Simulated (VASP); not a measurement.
# Ca in VASP: further runs

The runs below take Ca through single point, with r2SCAN.

Program: VASP 6.6.1. These are calculated values, not measurements. Logs are shortened: lines on timing, memory, paths and dates and some standing lists are left out, and cuts for length are marked.

**1. The cell of the first run**

The cell holds a slab with vacuum, 4 atoms: a = 3.938 Å, b = 3.938 Å, c = 23.353 Å, α = 90.00°, β = 90.00°, γ = 90.00°.

**2. Single point, r2SCAN**

POSCAR reads:

```
Ca
1.0
    3.9377488677      0.0000000000      0.0000000000
    0.0000000000      3.9377488677      0.0000000000
    0.0000000000      0.0000000000     23.3532267810
Ca
4
Direct
    0.5000000000      0.5000000000      0.3211547625
    0.0000000000      0.0000000000      0.4403849208
    0.5000000000      0.5000000000      0.5596150792
    0.0000000000      0.0000000000      0.6788452375
```

INCAR.step1 reads:

```
  PREC = Accurate
  ENCUT = 520
  ISMEAR = 0
  SIGMA = 0.01
  LREAL = False
  LASPH = True
  NELM = 80
  LDIPOL = True
  IDIPOL = 3
  DIPOL = 0.5 0.5 0.500
  NBANDS = 28
  GGA = PE
  ALGO = Normal
  EDIFF = 1E-4
  LWAVE = True
  LCHARG = False
```

INCAR.step2 reads:

```
  PREC = Accurate
  ENCUT = 520
  EDIFF = 1E-7
  ISMEAR = 0
  SIGMA = 0.01
  LREAL = False
  LASPH = True
  NELM = 80
  ALGO = Normal
  ISIF = 2
  LWAVE = False
  LCHARG = False
  LDIPOL = True
  IDIPOL = 3
  DIPOL = 0.5 0.5 0.500
  METAGGA = R2SCAN
  LMIXTAU = True
  NBANDS = 28
  ISTART = 1
```

KPOINTS reads:

```
regular mesh
0
Gamma
  9 9 1
```

Potentials or basis: VASP PAW PBE potentials, release 64 (Ca_sv).

Launch:

```bash
$ cat potpaw_PBE.64/Ca_sv/POTCAR > POTCAR
$ cp INCAR.step1 INCAR
$ mpirun -np 1 vasp_std > vasp.out
$ cp INCAR.step2 INCAR
$ mpirun -np 1 vasp_std > vasp.out
```

OUTCAR:

```text
PREC = Accurate
   ENCUT = 520
   EDIFF = 1E-7
   ISMEAR = 0
   LREAL = False
   LASPH = True
   NELM = 80
   ISIF = 2
   METAGGA = R2SCAN
   ISTART = 1

 ion  position               nearest neighbor table
   1  0.500  0.500  0.321-
   2  0.000  0.000  0.440-
   3  0.500  0.500  0.560-
   4  0.000  0.000  0.679-

  LATTYP: Found a simple tetragonal cell.
 ALAT       =     3.9377488677
 C/A-ratio  =     5.9306033893

  Lattice vectors:

 A1 = (   3.9377488677,   0.0000000000,   0.0000000000)
 A2 = (   0.0000000000,   3.9377488677,   0.0000000000)
 A3 = (   0.0000000000,   0.0000000000,  23.3532267810)

Analysis of symmetry for initial positions (statically):
=====================================================================
 Subroutine PRICEL returns:
 Original cell was already a primitive cell.

 Routine SETGRP: Setting up the symmetry group for a
 simple tetragonal supercell.

 Subroutine GETGRP returns: Found 16 space group operations
 (whereof  8 operations were pure point group operations)
 out of a pool of 16 trial point group operations.

The static configuration has the point symmetry C_4v.
 The point group associated with its full space group is D_4h.

Analysis of symmetry for dynamics (positions and initial velocities):
=====================================================================
 Subroutine PRICEL returns:
 Original cell was already a primitive cell.

 Routine SETGRP: Setting up the symmetry group for a
 simple tetragonal supercell.

 Subroutine GETGRP returns: Found 16 space group operations
 (whereof  8 operations were pure point group operations)
 out of a pool of 16 trial point group operations.

The dynamic configuration has the point symmetry C_4v.
 The point group associated with its full space group is D_4h.

 Subroutine INISYM returns: Found 16 space group operations
 (whereof  8 operations are pure point group operations),
 and found     1 'primitive' translations

----------------------------------------------------------------------------------------

                                     Primitive cell

  volume of cell :     362.1120

  direct lattice vectors                    reciprocal lattice vectors
     3.937748868  0.000000000  0.000000000     0.253952203  0.000000000  0.000000000
     0.000000000  3.937748868  0.000000000     0.000000000  0.253952203  0.000000000
     0.000000000  0.000000000 23.353226781     0.000000000  0.000000000  0.042820635

  length of vectors
     3.937748868  3.937748868 23.353226781     0.253952203  0.253952203  0.042820635

  position of ions in fractional coordinates (direct lattice)
     0.500000000  0.500000000  0.321154763
     0.000000000  0.000000000  0.440384921
     0.500000000  0.500000000  0.559615079
     0.000000000  0.000000000  0.678845237

  ion indices of the primitive-cell ions
   primitive index   ion index
                 1           1
                 2           2
                 3           3
                 4           4

----------------------------------------------------------------------------------------

 KPOINTS: regular mesh

Automatic generation of k-mesh.
 Grid dimensions read from file:
 generate k-points for:    9    9    1

 Generating k-lattice:

  Cartesian coordinates                     Fractional coordinates (reciprocal lattice)
     0.028216911  0.000000000  0.000000000     0.111111111  0.000000000  0.000000000
     0.000000000  0.028216911  0.000000000     0.000000000  0.111111111  0.000000000
     0.000000000  0.000000000  0.042820635     0.000000000  0.000000000  1.000000000

  Length of vectors
     0.028216911  0.028216911  0.042820635

  Shift w.r.t. Gamma in fractional coordinates (k-lattice)
     0.000000000  0.000000000  0.000000000

 Subroutine IBZKPT returns following result:
 ===========================================

 Found     15 irreducible k-points:

 Following reciprocal coordinates:
            Coordinates               Weight
  0.000000  0.000000  0.000000      1.000000
  0.111111  0.000000  0.000000      4.000000
  0.222222  0.000000  0.000000      4.000000
  0.333333  0.000000  0.000000      4.000000
  0.444444  0.000000  0.000000      4.000000
  0.111111  0.111111  0.000000      4.000000
  0.222222  0.111111  0.000000      8.000000
  0.333333  0.111111  0.000000      8.000000
  0.444444  0.111111  0.000000      8.000000
  0.222222  0.222222  0.000000      4.000000
  0.333333  0.222222  0.000000      8.000000
  0.444444  0.222222  0.000000      8.000000
  0.333333  0.333333  0.000000      4.000000
  0.444444  0.333333  0.000000      8.000000
  0.444444  0.444444  0.000000      4.000000
   k-points           NKPTS =     15   k-points in BZ     NKDIM =     15   number of bands    NBANDS=     28
   number of dos      NEDOS =    301   number of ions     NIONS =      4
   total plane-waves  NPLWV = 162000
   dimension x,y,z NGX =    30 NGY =   30 NGZ =  180
   dimension x,y,z NGXF=    60 NGYF=   60 NGZF=  360
   ions per type =               4
   NGX,Y,Z   is equivalent  to a cutoff of  12.67, 12.67, 12.81 a.u.
   NGXF,Y,Z  is equivalent  to a cutoff of  25.33, 25.33, 25.63 a.u.
 SYSTEM =  unknown system
   PREC   = accura    normal or accurate (medium, high low for compatibility)
   ISTART =      1    job   : 0-new  1-cont  2-samecut
   ICHARG =      0    charge: 1-file 2-atom 10-const
   ISPIN  =      1    spin polarized calculation?
   LNONCOLLINEAR =      F non collinear calculations
   LSORBIT =      F    spin-orbit coupling
   LASPH  =      T    aspherical Exc in radial PAW
   ENCUT  =  520.0 eV  38.22 Ry    6.18 a.u.   7.32  7.32 43.42*2*pi/ulx,y,z
   NELM   =     80;   NELMIN=  2; NELMDL=  0     # of ELM steps
   EDIFF  = 0.1E-06   stopping-criterion for ELM
   LREAL  =      F    real-space projection
   EDIFFG = 0.1E-05   stopping-criterion for IOM
   NSW    =      0    number of steps for IOM
   IBRION =     -1    ionic relax: 0-MD 1-quasi-New 2-CG
   NFREE  =      0    steps in history (QN), initial steepest desc. (CG)
   ISIF   =      2    stress and relaxation
   ISYM   =      2    0-nonsym 1-usesym 2-fastsym
   POTIM  = 0.5000    time-step for ionic-motion
   TEBEG  =    0.0;   TEEND  =   0.0 temperature during run
   PSTRESS=    0.0 pullay stress
   NELECT =      40.0000    total number of electrons
   NUPDOWN=      -1.0000    fix difference up-down
   EMIN   =  10.00;   EMAX   =-10.00  energy-range for DOS
   EFERMI =   0.00;   METHOD = LEGACY
   ISMEAR =     0;   SIGMA  =   0.01  broadening in eV -4-tet -1-fermi 0-gaus
   EFERMI_NEDOS =   21; number of points for ismear=-14 and -15
   IALGO  =     38    algorithm
   IMIX   =      4    mixing-type and parameters
     AMIX     =   0.40;   BMIX     =  1.00
     AMIX_MAG =   1.60;   BMIX_MAG =  1.00
  volume/ion in A,a.u.               =      90.53       610.91
  Fermi-wavevector in a.u.,A,eV,Ry     =   0.785502  1.484383  8.394973  0.617013
  Thomas-Fermi vector in A             =   1.889851
   LORBIT       =      0    0 simple, 1 ext, 2 COOP (PROOUT), +10 PAW based schemes
   METAGGA = R2SCAN    functional components
   LHFCALC =     F    Hartree Fock is set to
   AEXX    =    0.0000 exact exchange contribution
   IVDW    =     0    specifies the selected vdW correction
   LEPSILON=     F    determine dielectric tensor
   LRPA    =     F    only Hartree local field effects (RPA)
 non-spin polarized calculation
 Gauss-broadening in eV      SIGMA  =   0.01
  energy-cutoff  :      520.00
  volume of cell :      362.11
 maximum number of plane-waves:      9839
 NGX is ok and might be reduce to    30

 dipolmoment           0.000000      0.000000     -0.000000 electrons x Angstroem

 number of electron      39.9999992 magnetization

 dipolmoment           0.000000      0.000000      0.000000 electrons x Angstroem

 Free energy of the ion-electron system (eV)
  ---------------------------------------------------
  ext. energy  EPLUGINS =         0.00000000
  ---------------------------------------------------
  free energy    TOTEN  =       -27.17728381 eV

  energy without entropy =      -27.17728381  energy(sigma->0) =      -27.17728381

 E-fermi :  -0.4430     XC(G=0):  -4.5799

 val. band max:       -0.4936299677   @ k =   0.3333   0.1111   0.0000
 cond. band min:      -0.3977962878   @ k =   0.3333   0.1111   0.0000
 fundamental gap:      0.0958336798
 Fermi energy:        -0.4429605997

 k-point     1 :       0.0000    0.0000    0.0000
  band No.  band energies     occupation
      1     -44.8916      2.00000
      2     -44.8916      2.00000
      3     -44.2200      2.00000
      4     -44.2113      2.00000
      5     -25.0278      2.00000
      6     -25.0278      2.00000
[... 20 lines left out ...]
     27       1.9419      0.00000
     28       2.0850      0.00000

 k-point     2 :       0.1111    0.0000    0.0000
  band No.  band energies     occupation
      1     -44.8911      2.00000
      2     -44.8911      2.00000
      3     -44.2192      2.00000
      4     -44.2111      2.00000
      5     -25.0269      2.00000
      6     -25.0269      2.00000
[... 20 lines left out ...]
     27       1.8708      0.00000
     28       2.0186      0.00000

 k-point     3 :       0.2222    0.0000    0.0000
  band No.  band energies     occupation
      1     -44.8898      2.00000
      2     -44.8898      2.00000
      3     -44.2172      2.00000
      4     -44.2106      2.00000
      5     -25.0248      2.00000
      6     -25.0248      2.00000
[... 20 lines left out ...]
     27       1.7236      0.00000
     28       1.8687      0.00000

 k-point     4 :       0.3333    0.0000    0.0000
  band No.  band energies     occupation
      1     -44.8884      2.00000
      2     -44.8884      2.00000
      3     -44.2146      2.00000
      4     -44.2102      2.00000
      5     -25.0225      2.00000
      6     -25.0224      2.00000
[... 299 lines left out ...]
     27       1.2017      0.00000
     28       1.4109      0.00000

 k-point    14 :       0.4444    0.3333    0.0000
  band No.  band energies     occupation
      1     -44.8844      2.00000
      2     -44.8844      2.00000
      3     -44.2086      2.00000
      4     -44.2079      2.00000
      5     -25.0152      2.00000
      6     -25.0152      2.00000
[... 20 lines left out ...]
     27       1.2221      0.00000
     28       1.2282      0.00000

 k-point    15 :       0.4444    0.4444    0.0000
  band No.  band energies     occupation
      1     -44.8834      2.00000
      2     -44.8834      2.00000
      3     -44.2074      2.00000
      4     -44.2072      2.00000
      5     -25.0135      2.00000
      6     -25.0135      2.00000
[... 20 lines left out ...]
     27       1.4709      0.00000
     28       1.4887      0.00000

------------------------ aborting loop because EDIFF is reached ----------------------------------------

 vacuum level on the upper side and lower side of the slab       (xc-potential included)        -0.053        -0.053

  FORCE on cell =-STRESS in cart. coord.  units (eV):
  Direction    XX          YY          ZZ          XY          YZ          ZX
  --------------------------------------------------------------------------------------
  -------------------------------------------------------------------------------------
  Total       -0.7693012     -0.7693012     -0.3354474      0.0000000      0.0000000      0.0000000
  in kB       -3.4038001     -3.4038001     -1.4841988      0.0000000      0.0000000      0.0000000
  external PRESSURE =      -2.7639330 kB  Pullay stress =       0.0000000 kB

 VOLUME and BASIS-vectors are now :
 -----------------------------------------------------------------------------
  energy-cutoff  :      520.00
  volume of cell :      362.11
      direct lattice vectors                 reciprocal lattice vectors
     3.937748868  0.000000000  0.000000000     0.253952203  0.000000000  0.000000000
     0.000000000  3.937748868  0.000000000     0.000000000  0.253952203  0.000000000
     0.000000000  0.000000000 23.353226781     0.000000000  0.000000000  0.042820635

 POSITION                                       TOTAL-FORCE (eV/Angst)
 -----------------------------------------------------------------------------------
      1.96887      1.96887      7.50000         0.000000     -0.000000      0.065136
      0.00000      0.00000     10.28441         0.000000      0.000000     -0.094449
      1.96887      1.96887     13.06882         0.000000     -0.000000      0.094449
      0.00000      0.00000     15.85323         0.000000      0.000000     -0.065136
 -----------------------------------------------------------------------------------
    total drift:                                0.000000      0.000000      0.000000

  FREE ENERGIE OF THE ION-ELECTRON SYSTEM (eV)
  ---------------------------------------------------
  free  energy   TOTEN  =       -27.1772838104 eV

  energy  without entropy=      -27.1772838104  energy(sigma->0) =      -27.17728381

 vacuum level on the upper side and lower side of the slab         2.314         2.314
```

Wall time 27 min (1 thread of Intel Xeon Platinum 8488C (Sapphire Rapids), shared host); peak memory 0.49 GiB.

Results:

- Free energy: -27.1773 eV
- Largest force: 0.094 eV/Å
- Band gap on the k mesh: zero (bands 20 and 21 overlap by 0.39 eV)

Forces on the atoms (eV/Å):
```
Ca   0.000  0.000  0.065
Ca   0.000  0.000 -0.094
Ca   0.000  0.000  0.094
Ca   0.000  0.000 -0.065
```

Caveat: the PAW data sets were made with another functional, which shifts forces and pressure a little.

**3. Single point, r2SCAN**

POSCAR is that of step 2.

INCAR.step1 reads:

```
SYSTEM = Ca
PREC = Accurate
ENCUT = 520
ISMEAR = -1
SIGMA = 0.025
LREAL = .False.
LASPH = .True.
NELM = 100
LDIPOL = .True.
IDIPOL = 3
DIPOL = 0.5 0.5 0.500
NBANDS = 28
GGA = PE
ALGO = Normal
EDIFF = 1E-4
LWAVE = .True.
LCHARG = .False.
```

INCAR.step2 reads:

```
SYSTEM = Ca
PREC = Accurate
ENCUT = 520
EDIFF = 1E-6
ISMEAR = -1
SIGMA = 0.025
LREAL = .False.
LASPH = .True.
NELM = 100
ALGO = Normal
ISIF = 2
LWAVE = .False.
LCHARG = .True.
LDIPOL = .True.
IDIPOL = 3
DIPOL = 0.5 0.5 0.500
METAGGA = R2SCAN
LMIXTAU = .True.
LELF = .True.
LVHAR = .True.
LVACPOTAV = .True.
NBANDS = 28
ISTART = 1
```

KPOINTS reads:

```
regular mesh
0
Gamma
  9 9 1
  0 0 0
```

Potentials or basis: VASP PAW PBE potentials, release 64 (Ca_sv).

Launch:

```bash
$ cat potpaw_PBE.64/Ca_sv/POTCAR > POTCAR
$ cp INCAR.step1 INCAR
$ mpirun -np 1 vasp_std > vasp.out
$ cp INCAR.step2 INCAR
$ mpirun -np 1 vasp_std > vasp.out
```

OUTCAR:

```text
SYSTEM = Ca
   PREC = Accurate
   ENCUT = 520
   EDIFF = 1E-6
   ISMEAR = -1
   LREAL = .False.
   LASPH = .True.
   NELM = 100
   ISIF = 2
   METAGGA = R2SCAN
   ISTART = 1

 ion  position               nearest neighbor table
   1  0.500  0.500  0.321-
   2  0.000  0.000  0.440-
   3  0.500  0.500  0.560-
   4  0.000  0.000  0.679-

  LATTYP: Found a simple tetragonal cell.
 ALAT       =     3.9377488677
 C/A-ratio  =     5.9306033893

  Lattice vectors:
[... 654 lines left out ...]
  Direction    XX          YY          ZZ          XY          YZ          ZX
  --------------------------------------------------------------------------------------
  -------------------------------------------------------------------------------------
  Total       -0.7510617     -0.7510617     -0.3538641      0.0000000      0.0000000      0.0000000
  in kB       -3.3230989     -3.3230989     -1.5656844      0.0000000      0.0000000      0.0000000
  external PRESSURE =      -2.7372941 kB  Pullay stress =       0.0000000 kB

 VOLUME and BASIS-vectors are now :
 -----------------------------------------------------------------------------
  energy-cutoff  :      520.00
  volume of cell :      362.11
      direct lattice vectors                 reciprocal lattice vectors
     3.937748868  0.000000000  0.000000000     0.253952203  0.000000000  0.000000000
     0.000000000  3.937748868  0.000000000     0.000000000  0.253952203  0.000000000
     0.000000000  0.000000000 23.353226781     0.000000000  0.000000000  0.042820635

 POSITION                                       TOTAL-FORCE (eV/Angst)
 -----------------------------------------------------------------------------------
      1.96887      1.96887      7.50000         0.000000      0.000000      0.067019
      0.00000      0.00000     10.28441         0.000000     -0.000000     -0.092895
      1.96887      1.96887     13.06882         0.000000      0.000000      0.092895
      0.00000      0.00000     15.85323         0.000000      0.000000     -0.067019
 -----------------------------------------------------------------------------------
    total drift:                                0.000000      0.000000      0.000000

  FREE ENERGIE OF THE ION-ELECTRON SYSTEM (eV)
  ---------------------------------------------------
  free  energy   TOTEN  =       -27.1800682417 eV

  energy  without entropy=      -27.1712413615  energy(sigma->0) =      -27.17565480

 vacuum level on the upper side and lower side of the slab         2.376         2.376
```

OSZICAR.step1:

```text
N       E                     dE             d eps       ncg     rms          rms(c)
DAV:   1     0.323708994544E+03    0.32371E+03   -0.19470E+04  1056   0.115E+03
DAV:   2     0.146919749783E+02   -0.30902E+03   -0.30660E+03   964   0.346E+02
DAV:   3    -0.493763071776E+01   -0.19630E+02   -0.19462E+02  1388   0.572E+01
DAV:   4    -0.759359265442E+01   -0.26560E+01   -0.26453E+01  1448   0.203E+01
DAV:   5    -0.773354950470E+01   -0.13996E+00   -0.13988E+00  1288   0.434E+00    0.493E+00
DAV:   6    -0.700871636576E+01    0.72483E+00   -0.66498E+00  1148   0.712E+00    0.311E+00
DAV:   7    -0.687228993418E+01    0.13643E+00   -0.19271E+00  1160   0.379E+00    0.168E+00
DAV:   8    -0.682759272539E+01    0.44697E-01   -0.57874E-01  1040   0.184E+00    0.341E-01
DAV:   9    -0.682500473527E+01    0.25880E-02   -0.47416E-02  1168   0.656E-01    0.160E-01
DAV:  10    -0.682602721387E+01   -0.10225E-02   -0.72410E-03  1144   0.316E-01    0.739E-02
DAV:  11    -0.682654858311E+01   -0.52137E-03   -0.16640E-03  1000   0.198E-01    0.279E-02
DAV:  12    -0.682659788180E+01   -0.49299E-04   -0.87784E-04   856   0.866E-02
   1 F= -.68265979E+01 E0= -.68200675E+01  d E =-.130608E-01
```

Wall time 21 min (1 thread of Intel Xeon Platinum 8488C (Sapphire Rapids), shared host); peak memory 0.49 GiB.

What came out:

```yaml
Free_energy: -27.1801 eV
Largest_force: 0.093 eV/Å
Band_gap_on_the_k_mesh: zero (bands 20 and 21 overlap by 0.39 eV)
```

Forces on the atoms (eV/Å):
```
Ca   0.000  0.000  0.067
Ca   0.000  0.000 -0.093
Ca   0.000  0.000  0.093
Ca   0.000  0.000 -0.067
```

Levels at points of the mesh, in eV from the Fermi level:
```
           k point  band 16  band 17  band 18  band 19  band 20  band 21  band 22  band 23  band 24  band 25
(0.00, 0.00, 0.00)   -23.82    -4.00    -3.33    -2.27    -1.10     0.41     0.68     0.83     1.06     1.62
```

Caveat: the PAW data sets were made with another functional, which shifts forces and pressure a little.

[end of part 1 of 2]

The gap in the log of VASP goes by the Fermi energy; the results here count the filled bands.